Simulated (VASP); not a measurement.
# ZnO (P6_3mc) in VASP: single point with PBE

Aim: the single point of ZnO with PBE.

Program: VASP 6.6.1. These are calculated values, not measurements. Logs are shortened: lines on timing, memory, paths and dates and some standing lists are left out, and cuts for length are marked.

## (1) The cell of the first run

Symmetry: P6_3mc, No. 186, hexagonal system. The conventional cell has a = 3.280 Å, b = 3.280 Å, c = 5.291 Å, α = 90.00°, β = 90.00°, γ = 120.00°. Within 2.6 Å of Zn (site symmetry 3m) lie 4 O at 2.00 to 2.01 Å. Within 2.6 Å of O (site symmetry 3m) lie 4 Zn at 2.00 to 2.01 Å.

## (2) Single point, PBE

Contents of INCAR:

```
SYSTEM = ZnO
  PREC = Accurate
  ENCUT = 520
  EDIFF = 1E-7
  ISMEAR = 0
  SIGMA = 0.1
  LREAL = .False.
  LASPH = .True.
  NELM = 100
  ALGO = Normal
  ISIF = 2
  LWAVE = .False.
  LCHARG = .False.
  GGA = PE
  NBANDS = 26
```

Contents of KPOINTS:

```
regular mesh
0
Gamma
  6 6 4
  0 0 0
```

Contents of POSCAR:

```
ZnO
1.0
    3.2802739015      0.0000000000      0.0000000000
   -1.6401369507      2.8408005301      0.0000000000
    0.0000000000      0.0000000000      5.2913392517
Zn O
2 2
Direct
    0.6666666667      0.3333333333      0.4978414812
    0.3333333333      0.6666666667     -0.0021585188
    0.6666666667      0.3333333333      0.8771585188
    0.3333333333      0.6666666667      0.3771585188
```

Potentials or basis: VASP PAW PBE potentials, release 64 (Zn, O).

Launch:

```console
cat potpaw_PBE.64/Zn/POTCAR potpaw_PBE.64/O/POTCAR > POTCAR
mpirun -np 1 vasp_std > vasp.out
```

OUTCAR:

```text
SYSTEM = ZnO
   PREC = Accurate
   ENCUT = 520
   EDIFF = 1E-7
   ISMEAR = 0
   LREAL = .False.
   LASPH = .True.
   NELM = 100
   ISIF = 2
   GGA = PE

 ion  position               nearest neighbor table
   1  0.667  0.333  0.498-   4 2.00   4 2.00   4 2.00   3 2.01
   2  0.333  0.667  0.998-   3 2.00   3 2.00   3 2.00   4 2.01
   3  0.667  0.333  0.877-   2 2.00   2 2.00   2 2.00   1 2.01
   4  0.333  0.667  0.377-   1 2.00   1 2.00   1 2.00   2 2.01

  LATTYP: Found a hexagonal cell.
 ALAT       =     3.2802739015
 C/A-ratio  =     1.6130784839

  Lattice vectors:

 A1 = (   3.2802739015,   0.0000000000,   0.0000000000)
 A2 = (  -1.6401369507,   2.8408005301,   0.0000000000)
 A3 = (   0.0000000000,   0.0000000000,   5.2913392517)

Analysis of symmetry for initial positions (statically):
=====================================================================
 Subroutine PRICEL returns:
 Original cell was already a primitive cell.

 Routine SETGRP: Setting up the symmetry group for a
 hexagonal supercell.

 Subroutine GETGRP returns: Found 12 space group operations
 (whereof  6 operations were pure point group operations)
 out of a pool of 24 trial point group operations.

The static configuration has the point symmetry C_3v.
 The point group associated with its full space group is C_6v.

Analysis of symmetry for dynamics (positions and initial velocities):
=====================================================================
 Subroutine PRICEL returns:
 Original cell was already a primitive cell.

 Routine SETGRP: Setting up the symmetry group for a
 hexagonal supercell.

 Subroutine GETGRP returns: Found 12 space group operations
 (whereof  6 operations were pure point group operations)
 out of a pool of 24 trial point group operations.

The dynamic configuration has the point symmetry C_3v.
 The point group associated with its full space group is C_6v.

 Subroutine INISYM returns: Found 12 space group operations
 (whereof  6 operations are pure point group operations),
 and found     1 'primitive' translations

----------------------------------------------------------------------------------------

                                     Primitive cell

  volume of cell :      49.3079

  direct lattice vectors                    reciprocal lattice vectors
     3.280273902  0.000000000  0.000000000     0.304852592  0.176006726  0.000000000
    -1.640136951  2.840800530  0.000000000     0.000000000  0.352013452  0.000000000
     0.000000000  0.000000000  5.291339252     0.000000000  0.000000000  0.188988071

  length of vectors
     3.280273902  3.280273902  5.291339252     0.352013452  0.352013452  0.188988071

  position of ions in fractional coordinates (direct lattice)
     0.666666667  0.333333333  0.497841481
     0.333333333  0.666666667  0.997841481
     0.666666667  0.333333333  0.877158519
     0.333333333  0.666666667  0.377158519

  ion indices of the primitive-cell ions
   primitive index   ion index
                 1           1
                 2           2
                 3           3
                 4           4

----------------------------------------------------------------------------------------

 KPOINTS: regular mesh

Automatic generation of k-mesh.
 Grid dimensions read from file:
 generate k-points for:    6    6    4

 Generating k-lattice:

  Cartesian coordinates                     Fractional coordinates (reciprocal lattice)
     0.050808765  0.029334454  0.000000000     0.166666667  0.000000000  0.000000000
     0.000000000  0.058668909  0.000000000     0.000000000  0.166666667  0.000000000
     0.000000000  0.000000000  0.047247018     0.000000000  0.000000000  0.250000000

  Length of vectors
     0.058668909  0.058668909  0.047247018

  Shift w.r.t. Gamma in fractional coordinates (k-lattice)
     0.000000000  0.000000000  0.000000000

 Subroutine IBZKPT returns following result:
 ===========================================

 Found     21 irreducible k-points:

 Following reciprocal coordinates:
            Coordinates               Weight
  0.000000  0.000000  0.000000      1.000000
  0.166667  0.000000  0.000000      6.000000
  0.333333 -0.000000  0.000000      6.000000
  0.500000  0.000000  0.000000      3.000000
  0.166667  0.166667  0.000000      6.000000
  0.333333  0.166667  0.000000     12.000000
[... 13 lines left out ...]
  0.333333  0.166667  0.500000     12.000000
  0.333333  0.333333  0.500000      2.000000
   k-points           NKPTS =     21   k-points in BZ     NKDIM =     21   number of bands    NBANDS=     26
   number of dos      NEDOS =    301   number of ions     NIONS =      4
   total plane-waves  NPLWV =  23040
   dimension x,y,z NGX =    24 NGY =   24 NGZ =   40
   dimension x,y,z NGXF=    48 NGYF=   48 NGZF=   80
   ions per type =               2   2
   NGX,Y,Z   is equivalent  to a cutoff of  12.16, 12.16, 12.57 a.u.
   NGXF,Y,Z  is equivalent  to a cutoff of  24.33, 24.33, 25.13 a.u.
 SYSTEM =  ZnO
   PREC   = accura    normal or accurate (medium, high low for compatibility)
   ISTART =      0    job   : 0-new  1-cont  2-samecut
   ICHARG =      2    charge: 1-file 2-atom 10-const
   ISPIN  =      1    spin polarized calculation?
   LNONCOLLINEAR =      F non collinear calculations
   LSORBIT =      F    spin-orbit coupling
   LASPH  =      T    aspherical Exc in radial PAW
   ENCUT  =  520.0 eV  38.22 Ry    6.18 a.u.   6.10  6.10  9.84*2*pi/ulx,y,z
   NELM   =    100;   NELMIN=  2; NELMDL= -5     # of ELM steps
   EDIFF  = 0.1E-06   stopping-criterion for ELM
   LREAL  =      F    real-space projection
   EDIFFG = 0.1E-05   stopping-criterion for IOM
   NSW    =      0    number of steps for IOM
   IBRION =     -1    ionic relax: 0-MD 1-quasi-New 2-CG
   NFREE  =      0    steps in history (QN), initial steepest desc. (CG)
   ISIF   =      2    stress and relaxation
   ISYM   =      2    0-nonsym 1-usesym 2-fastsym
   POTIM  = 0.5000    time-step for ionic-motion
   TEBEG  =    0.0;   TEEND  =   0.0 temperature during run
   PSTRESS=    0.0 pullay stress
   NELECT =      36.0000    total number of electrons
   NUPDOWN=      -1.0000    fix difference up-down
   EMIN   =  10.00;   EMAX   =-10.00  energy-range for DOS
   EFERMI =   0.00;   METHOD = LEGACY
   ISMEAR =     0;   SIGMA  =   0.10  broadening in eV -4-tet -1-fermi 0-gaus
   EFERMI_NEDOS =   21; number of points for ismear=-14 and -15
   IALGO  =     38    algorithm
   IMIX   =      4    mixing-type and parameters
     AMIX     =   0.40;   BMIX     =  1.00
     AMIX_MAG =   1.60;   BMIX_MAG =  1.00
  volume/ion in A,a.u.               =      12.33        83.19
  Fermi-wavevector in a.u.,A,eV,Ry     =   1.474134  2.785709 29.566411  2.173070
  Thomas-Fermi vector in A             =   2.588942
   LORBIT       =      0    0 simple, 1 ext, 2 COOP (PROOUT), +10 PAW based schemes
   GGA     = PE    functional components
   LHFCALC =     F    Hartree Fock is set to
   AEXX    =    0.0000 exact exchange contribution
   IVDW    =     0    specifies the selected vdW correction
   LEPSILON=     F    determine dielectric tensor
   LRPA    =     F    only Hartree local field effects (RPA)
 non-spin polarized calculation
 Gauss-broadening in eV      SIGMA  =   0.10
  energy-cutoff  :      520.00
  volume of cell :       49.31
 maximum number of plane-waves:      1350
   NGX = 13   NGY = 13   NGZ = 19

 number of electron      36.0000033 magnetization

 Free energy of the ion-electron system (eV)
  ---------------------------------------------------
  ext. energy  EPLUGINS =         0.00000000
  ---------------------------------------------------
  free energy    TOTEN  =       -17.85864057 eV

  energy without entropy =      -17.85864057  energy(sigma->0) =      -17.85864057

 E-fermi :   1.2646     XC(G=0): -10.7241

 val. band max:        0.8963555682   @ k =   0.0000   0.0000   0.0000
 cond. band min:       1.6235214694   @ k =   0.0000   0.0000   0.0000
 fundamental gap:      0.7271659011
 Fermi energy:         1.2645868374

 k-point     1 :       0.0000    0.0000    0.0000
  band No.  band energies     occupation
      1     -16.9209      2.00000
      2     -16.2528      2.00000
      3      -4.6415      2.00000
      4      -4.6415      2.00000
      5      -4.5991      2.00000
      6      -4.4835      2.00000
[... 18 lines left out ...]
     25      14.8207      0.00000
     26      14.8207      0.00000

 k-point     2 :       0.1667    0.0000    0.0000
  band No.  band energies     occupation
      1     -16.7842      2.00000
      2     -16.1942      2.00000
      3      -4.7728      2.00000
      4      -4.5643      2.00000
      5      -4.5390      2.00000
      6      -4.4579      2.00000
[... 18 lines left out ...]
     25      14.7266      0.00000
     26      14.9922      0.00000

 k-point     3 :       0.3333   -0.0000    0.0000
  band No.  band energies     occupation
      1     -16.4779      2.00000
      2     -16.0959      2.00000
      3      -4.9017      2.00000
      4      -4.5726      2.00000
      5      -4.4404      2.00000
      6      -4.2380      2.00000
[... 18 lines left out ...]
     25      14.1111      0.00000
     26      14.7474      0.00000

 k-point     4 :       0.5000    0.0000    0.0000
  band No.  band energies     occupation
      1     -16.2844      2.00000
      2     -16.0797      2.00000
      3      -4.8321      2.00000
      4      -4.6152      2.00000
      5      -4.4002      2.00000
      6      -4.0235      2.00000
[... 18 lines left out ...]
     25      13.9183      0.00000
     26      14.8699      0.00000
[... 409 lines left out ...]
      1     -16.3374      2.00000
      2     -16.3374      2.00000
      3      -4.9209      2.00000
      4      -4.9209      2.00000
      5      -4.4258      2.00000
      6      -4.4258      2.00000
[... 18 lines left out ...]
     25      14.1552      0.00000
     26      14.1552      0.00000

 k-point    20 :       0.3333    0.1667    0.5000
  band No.  band energies     occupation
      1     -16.1763      2.00000
      2     -16.1763      2.00000
      3      -4.8554      2.00000
      4      -4.8554      2.00000
      5      -4.2952      2.00000
      6      -4.2952      2.00000
[... 18 lines left out ...]
     25      14.8900      0.00000
     26      14.8900      0.00000

 k-point    21 :       0.3333    0.3333    0.5000
  band No.  band energies     occupation
      1     -16.1232      2.00000
      2     -16.1232      2.00000
      3      -4.6256      2.00000
      4      -4.6256      2.00000
      5      -4.4220      2.00000
      6      -4.4220      2.00000
[... 18 lines left out ...]
     25      16.4316      0.00000
     26      16.4619      0.00000

------------------------ aborting loop because EDIFF is reached ----------------------------------------

  FORCE on cell =-STRESS in cart. coord.  units (eV):
  Direction    XX          YY          ZZ          XY          YZ          ZX
  --------------------------------------------------------------------------------------
  -------------------------------------------------------------------------------------
  Total        0.2716846      0.2716846      0.2753897      0.0000000      0.0000000      0.0000000
  in kB        8.8279365      8.8279365      8.9483272      0.0000000      0.0000000      0.0000000
  external PRESSURE =       8.8680667 kB  Pullay stress =       0.0000000 kB

 VOLUME and BASIS-vectors are now :
 -----------------------------------------------------------------------------
  energy-cutoff  :      520.00
  volume of cell :       49.31
      direct lattice vectors                 reciprocal lattice vectors
     3.280273902  0.000000000  0.000000000     0.304852592  0.176006726  0.000000000
    -1.640136951  2.840800530  0.000000000     0.000000000  0.352013452  0.000000000
     0.000000000  0.000000000  5.291339252     0.000000000  0.000000000  0.188988071

 POSITION                                       TOTAL-FORCE (eV/Angst)
 -----------------------------------------------------------------------------------
      1.64014      0.94693      2.63425         0.000000      0.000000      0.003638
     -0.00000      1.89387      5.27992        -0.000000     -0.000000      0.003638
      1.64014      0.94693      4.64134         0.000000      0.000000     -0.003638
     -0.00000      1.89387      1.99567        -0.000000      0.000000     -0.003638
 -----------------------------------------------------------------------------------
    total drift:                               -0.000001     -0.000001      0.001055

  FREE ENERGIE OF THE ION-ELECTRON SYSTEM (eV)
  ---------------------------------------------------
  free  energy   TOTEN  =       -17.8586405730 eV

  energy  without entropy=      -17.8586405710  energy(sigma->0) =      -17.85864057
```

It took 20 s on 1 thread of Intel Xeon Platinum 8259CL at 2.50GHz (Skylake/Cascade Lake), shared host; peak memory 0.16 GiB.

Results:

- Free energy: -17.8586 eV
- Pressure: 0.9 GPa
- Largest force: 0.004 eV/Å
- Band gap on the k mesh: 0.73 eV, direct

Forces on the atoms (eV/Å):
```
Zn   0.000  0.000  0.004
Zn   0.000  0.000  0.004
O    0.000  0.000 -0.004
O    0.000  0.000 -0.004
```
